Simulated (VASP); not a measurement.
# Ta (Fm-3m) in VASP: single point with PBE

Aim: the single point of Ta with PBE.

Everything below comes from runs of VASP 6.6.1. Logs are shortened: lines on timing, memory, paths and dates and some standing lists are left out, and cuts for length are marked.

## (1) The cell of the first run

Symmetry: Fm-3m, No. 225, cubic system. Conventional cell: a = 4.224 Å, b = 4.224 Å, c = 4.224 Å, α = 90.00°, β = 90.00°, γ = 90.00°. Within 3.9 Å of Ta (site symmetry m-3m) lie 12 Ta at 2.99 Å.

This isn't the form of Ta at room conditions, which is bcc.

## (2) Single point, PBE

INCAR reads:

```
SYSTEM = Ta
  PREC = Accurate
  ENCUT = 500
  EDIFF = 1E-6
  ISMEAR = -1
  SIGMA = 0.1
  LREAL = .False.
  LASPH = .True.
  NELM = 120
  ALGO = Normal
  ISIF = 2
  LWAVE = .False.
  LCHARG = .True.
  GGA = PE
  LELF = .True.
  LVHAR = .True.
  NBANDS = 12
  GGA_COMPAT = .False.
```

KPOINTS reads:

```
Automatic mesh
0
Gamma
  19 19 19
  0 0 0
```

POSCAR reads:

```
Ta
1.0
    0.0000000000      2.1121739300      2.1121739300
    2.1121739300      0.0000000000      2.1121739300
    2.1121739300      2.1121739300      0.0000000000
Ta
1
Direct
    0.0000000000      0.0000000000      0.0000000000
```

Potentials or basis: VASP PAW PBE potentials, release 64 (Ta_pv).

The run is started by

```bash
$ cat potpaw_PBE.64/Ta_pv/POTCAR > POTCAR
$ mpirun -np 1 vasp_std > vasp.out
```

OUTCAR:

```text
SYSTEM = Ta
   PREC = Accurate
   ENCUT = 500
   EDIFF = 1E-6
   ISMEAR = -1
   LREAL = .False.
   LASPH = .True.
   NELM = 120
   ISIF = 2
   GGA = PE

 ion  position               nearest neighbor table
   1  0.000  0.000  0.000-

  LATTYP: Found a face centered cubic cell.
 ALAT       =     4.2243478600

  Lattice vectors:

 A1 = (   0.0000000000,   2.1121739300,   2.1121739300)
 A2 = (   2.1121739300,   0.0000000000,   2.1121739300)
 A3 = (   2.1121739300,   2.1121739300,   0.0000000000)

Analysis of symmetry for initial positions (statically):
=====================================================================
 Subroutine PRICEL returns:
 Original cell was already a primitive cell.

 Routine SETGRP: Setting up the symmetry group for a
 face centered cubic supercell.

 Subroutine GETGRP returns: Found 48 space group operations
 (whereof 48 operations were pure point group operations)
 out of a pool of 48 trial point group operations.

The static configuration has the point symmetry O_h .

Analysis of symmetry for dynamics (positions and initial velocities):
=====================================================================
 Subroutine PRICEL returns:
 Original cell was already a primitive cell.

 Routine SETGRP: Setting up the symmetry group for a
 face centered cubic supercell.

 Subroutine GETGRP returns: Found 48 space group operations
 (whereof 48 operations were pure point group operations)
 out of a pool of 48 trial point group operations.

The dynamic configuration has the point symmetry O_h .

 Subroutine INISYM returns: Found 48 space group operations
 (whereof 48 operations are pure point group operations),
 and found     1 'primitive' translations

----------------------------------------------------------------------------------------

                                     Primitive cell

  volume of cell :      18.8460

  direct lattice vectors                    reciprocal lattice vectors
     0.000000000  2.112173930  2.112173930    -0.236722929  0.236722929  0.236722929
     2.112173930  0.000000000  2.112173930     0.236722929 -0.236722929  0.236722929
     2.112173930  2.112173930  0.000000000     0.236722929  0.236722929 -0.236722929

  length of vectors
     2.987065018  2.987065018  2.987065018     0.410016141  0.410016141  0.410016141

  position of ions in fractional coordinates (direct lattice)
     0.000000000  0.000000000  0.000000000

  ion indices of the primitive-cell ions
   primitive index   ion index
                 1           1

----------------------------------------------------------------------------------------

 KPOINTS: Automatic mesh

Automatic generation of k-mesh.
 Grid dimensions read from file:
 generate k-points for:   19   19   19

 Generating k-lattice:

  Cartesian coordinates                     Fractional coordinates (reciprocal lattice)
    -0.012459102  0.012459102  0.012459102     0.052631579  0.000000000  0.000000000
     0.012459102 -0.012459102  0.012459102     0.000000000  0.052631579  0.000000000
     0.012459102  0.012459102 -0.012459102     0.000000000  0.000000000  0.052631579

  Length of vectors
     0.021579797  0.021579797  0.021579797

  Shift w.r.t. Gamma in fractional coordinates (k-lattice)
     0.000000000  0.000000000  0.000000000

 Subroutine IBZKPT returns following result:
 ===========================================

 Found    220 irreducible k-points:

 Following reciprocal coordinates:
            Coordinates               Weight
  0.000000  0.000000  0.000000      1.000000
  0.052632  0.000000  0.000000      8.000000
  0.105263  0.000000  0.000000      8.000000
  0.157895  0.000000  0.000000      8.000000
  0.210526  0.000000  0.000000      8.000000
  0.263158  0.000000  0.000000      8.000000
[... 16 lines left out ...]
 -0.315789  0.052632  0.000000     24.000000
 -0.263158  0.052632  0.000000     24.000000
 [... further k-points ...]
   k-points           NKPTS =    220   k-points in BZ     NKDIM =    220   number of bands    NBANDS=     12
   number of dos      NEDOS =    301   number of ions     NIONS =      1
   total plane-waves  NPLWV =  13824
   dimension x,y,z NGX =    24 NGY =   24 NGZ =   24
   dimension x,y,z NGXF=    48 NGYF=   48 NGZF=   48
   ions per type =               1
   NGX,Y,Z   is equivalent  to a cutoff of  13.36, 13.36, 13.36 a.u.
   NGXF,Y,Z  is equivalent  to a cutoff of  26.71, 26.71, 26.71 a.u.
 SYSTEM =  Ta
   PREC   = accura    normal or accurate (medium, high low for compatibility)
   ISTART =      0    job   : 0-new  1-cont  2-samecut
   ICHARG =      2    charge: 1-file 2-atom 10-const
   ISPIN  =      1    spin polarized calculation?
   LNONCOLLINEAR =      F non collinear calculations
   LSORBIT =      F    spin-orbit coupling
   LASPH  =      T    aspherical Exc in radial PAW
   ENCUT  =  500.0 eV  36.75 Ry    6.06 a.u.   5.45  5.45  5.45*2*pi/ulx,y,z
   NELM   =    120;   NELMIN=  2; NELMDL= -5     # of ELM steps
   EDIFF  = 0.1E-05   stopping-criterion for ELM
   LREAL  =      F    real-space projection
[... 7 lines left out ...]
   TEBEG  =    0.0;   TEEND  =   0.0 temperature during run
   PSTRESS=    0.0 pullay stress
   NELECT =      11.0000    total number of electrons
   NUPDOWN=      -1.0000    fix difference up-down
   EMIN   =  10.00;   EMAX   =-10.00  energy-range for DOS
   EFERMI =   0.00;   METHOD = LEGACY
   ISMEAR =    -1;   SIGMA  =   0.10  broadening in eV -4-tet -1-fermi 0-gaus
   EFERMI_NEDOS =   21; number of points for ismear=-14 and -15
   IALGO  =     38    algorithm
   IMIX   =      4    mixing-type and parameters
     AMIX     =   0.40;   BMIX     =  1.00
     AMIX_MAG =   1.60;   BMIX_MAG =  1.00
  volume/ion in A,a.u.               =      18.85       127.18
  Fermi-wavevector in a.u.,A,eV,Ry     =   1.368147  2.585423 25.467736  1.871826
  Thomas-Fermi vector in A             =   2.494137
   LORBIT       =      0    0 simple, 1 ext, 2 COOP (PROOUT), +10 PAW based schemes
   GGA     = PE    functional components
   LHFCALC =     F    Hartree Fock is set to
   AEXX    =    0.0000 exact exchange contribution
   IVDW    =     0    specifies the selected vdW correction
   LEPSILON=     F    determine dielectric tensor
   LRPA    =     F    only Hartree local field effects (RPA)
 non-spin polarized calculation
  energy-cutoff  :      500.00
  volume of cell :       18.85
 maximum number of plane-waves:       531
 NGX is ok and might be reduce to    24

 number of electron      11.0000001 magnetization

 Free energy of the ion-electron system (eV)
  ---------------------------------------------------
  ext. energy  EPLUGINS =         0.00000000
  ---------------------------------------------------
  free energy    TOTEN  =       -11.59367011 eV

  energy without entropy =      -11.55211990  energy(sigma->0) =      -11.57289500

 E-fermi :   5.5006     XC(G=0): -12.3916

 val. band max:        5.4928764303   @ k =   0.3684   0.2105   0.0526
 cond. band min:       5.5059242889   @ k =   0.3684   0.2632   0.1053
 fundamental gap:      0.0130478586
 Fermi energy:         5.5005596306

 k-point     1 :       0.0000    0.0000    0.0000
  band No.  band energies     occupation
      1     -28.1471      2.00000
      2     -28.1471      2.00000
      3     -28.1471      2.00000
      4      -2.6184      2.00000
      5       5.9424      0.02381
      6       5.9424      0.02381
      7       5.9424      0.02381
      8       8.9247      0.00000
      9       8.9247      0.00000
     10      17.9454      0.00000
     11      19.6149      0.00000
     12      22.7850      0.00000

 k-point     2 :       0.0526    0.0000    0.0000
  band No.  band energies     occupation
      1     -28.1762      2.00000
      2     -28.1507      2.00000
      3     -28.1507      2.00000
      4      -2.5072      2.00000
      5       5.8447      0.06205
      6       5.9960      0.01401
      7       5.9960      0.01401
      8       8.8716      0.00000
      9       8.8716      0.00000
     10      18.1806      0.00000
     11      19.6152      0.00000
     12      22.1802      0.00000

 k-point     3 :       0.1053    0.0000    0.0000
  band No.  band energies     occupation
      1     -28.2598      2.00000
      2     -28.1614      2.00000
      3     -28.1614      2.00000
      4      -2.1834      2.00000
      5       5.5864      0.59553
      6       6.1378      0.00341
      7       6.1378      0.00341
      8       8.7468      0.00000
      9       8.7468      0.00000
     10      18.8177      0.00000
     11      19.6143      0.00000
     12      21.0924      0.00000
[... 286 lines left out ...]
 k-point    23 :      -0.3158    0.0526    0.0000
  band No.  band energies     occupation
      1     -28.9073      2.00000
      2     -28.2792      2.00000
      3     -28.2397      2.00000
      4       0.4669      2.00000
      5       4.8641      1.99656
      6       5.9854      0.01556
      7       6.1440      0.00321
      8       9.4468      0.00000
      9      10.3672      0.00000
     10      16.9564      0.00000
     11      19.6102      0.00000
     12      20.3600      0.00000

 k-point    24 :      -0.2632    0.0526    0.0000
  band No.  band energies     occupation
      1     -28.7605      2.00000
      2     -28.2592      2.00000
      3     -28.2173      2.00000
      4      -0.0693      2.00000
      5       4.7047      1.99930
      6       6.1860      0.00211
      7       6.3433      0.00044
      8       8.8117      0.00000
      9       9.7628      0.00000
     10      17.6943      0.00000
     11      19.6154      0.00000
     12      21.5426      0.00000

 [... further k-points ...]

------------------------ aborting loop because EDIFF is reached ----------------------------------------

  FORCE on cell =-STRESS in cart. coord.  units (eV):
  Direction    XX          YY          ZZ          XY          YZ          ZX
  --------------------------------------------------------------------------------------
  -------------------------------------------------------------------------------------
  Total        0.0033679      0.0033679      0.0033679     -0.0000000      0.0000000     -0.0000000
  in kB        0.2863172      0.2863172      0.2863172     -0.0000000      0.0000000     -0.0000000
  external PRESSURE =       0.2863172 kB  Pullay stress =       0.0000000 kB

 VOLUME and BASIS-vectors are now :
 -----------------------------------------------------------------------------
  energy-cutoff  :      500.00
  volume of cell :       18.85
      direct lattice vectors                 reciprocal lattice vectors
     0.000000000  2.112173930  2.112173930    -0.236722929  0.236722929  0.236722929
     2.112173930  0.000000000  2.112173930     0.236722929 -0.236722929  0.236722929
     2.112173930  2.112173930  0.000000000     0.236722929  0.236722929 -0.236722929

 POSITION                                       TOTAL-FORCE (eV/Angst)
 -----------------------------------------------------------------------------------
      0.00000      0.00000      0.00000         0.000000      0.000000      0.000000
 -----------------------------------------------------------------------------------
    total drift:                               -0.000000      0.000000      0.000000

  FREE ENERGIE OF THE ION-ELECTRON SYSTEM (eV)
  ---------------------------------------------------
  free  energy   TOTEN  =       -11.5936701106 eV

  energy  without entropy=      -11.5521198956  energy(sigma->0) =      -11.57289500
```

Run time: 22 s. Hardware: 1 thread of Intel Xeon 8481C, shared host; peak memory 0.18 GiB.

Results:

```
Free energy            : -11.5937 eV
Pressure               : 0.0 GPa
Band gap on the k mesh : zero (an odd number of electrons rules out a gap without spin polarisation)
```

Caveat: spin-orbit coupling is left out, which moves the levels of the heavy elements.
